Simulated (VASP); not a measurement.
Here is a VASP 6.6.1 calculation.

POSCAR

```
Y
1.0
    5.7599775449      0.0000000000      0.0000000000
   -2.8799887724      4.9882868792      0.0000000000
    0.0000000000      0.0000000000      3.5929557300
Y
3
Direct
    0.0000000000      0.0000000000      0.0000000000
    0.3333333333      0.6666666667      0.5000000000
    0.6666666667      0.3333333333      0.5000000000
```

The input INCAR.step1:

```
ALGO     = Normal         # electronic algorithm
EDIFF    = 1E-5           # SCF threshold, eV
ENCUT    = 550            # plane-wave cutoff, eV
GGA      = PE             # functional
GGA_COMPAT= F            
ISMEAR   = -1             # smearing method
LASPH    = T              # aspherical terms in the spheres
LCHARG   = F              # write CHGCAR
LREAL    = F              # projectors in reciprocal space
LWAVE    = T              # write WAVECAR
NBANDS   = 24             # bands
NELM     = 120            # most SCF steps
PREC     = Accurate       # precision mode
SIGMA    = 0.1            # smearing width, eV
```

File INCAR.step2:

```
ALGO     = Normal         # electronic algorithm
EDIFF    = 1E-6           # SCF threshold, eV
ENCUT    = 550            # plane-wave cutoff, eV
GGA_COMPAT= F            
ISIF     = 2              # what is computed and relaxed
ISMEAR   = -1             # smearing method
ISTART   = 1            
LASPH    = T              # aspherical terms in the spheres
LCHARG   = F              # write CHGCAR
LMIXTAU  = T            
LREAL    = F              # projectors in reciprocal space
LWAVE    = F              # write WAVECAR
METAGGA  = R2SCAN         # meta-GGA
NBANDS   = 24             # bands
NELM     = 120            # most SCF steps
PREC     = Accurate       # precision mode
SIGMA    = 0.1            # smearing width, eV
```

Contents of KPOINTS:

```
k-points
0
Gamma
  7 7 10
```

Potentials or basis: VASP PAW PBE potentials, release 64 (Y_sv).

Run with:

```bash
$ cat potpaw_PBE.64/Y_sv/POTCAR > POTCAR
$ cp INCAR.step1 INCAR
$ mpirun -np 1 vasp_std > vasp.out
$ cp INCAR.step2 INCAR
$ mpirun -np 1 vasp_std > vasp.out
```

Q: Estimate the pressure.

A: -1.4 GPa.

Q: Predict the band gap on the k mesh.

A: Zero (an odd number of electrons rules out a gap without spin polarisation).

Stress tensor (GPa, compression positive):
```
-1.41  0.00  0.00
 0.00 -1.41  0.00
 0.00  0.00 -1.31
```

Caveat: the PAW data sets were made with another functional, which shifts forces and pressure a little.

Cost: the r2SCAN single point behind this (3 atoms in its input) took 11 min of wall time on one MPI rank of virtual AMD Turin. The host was shared, so the time is rough.
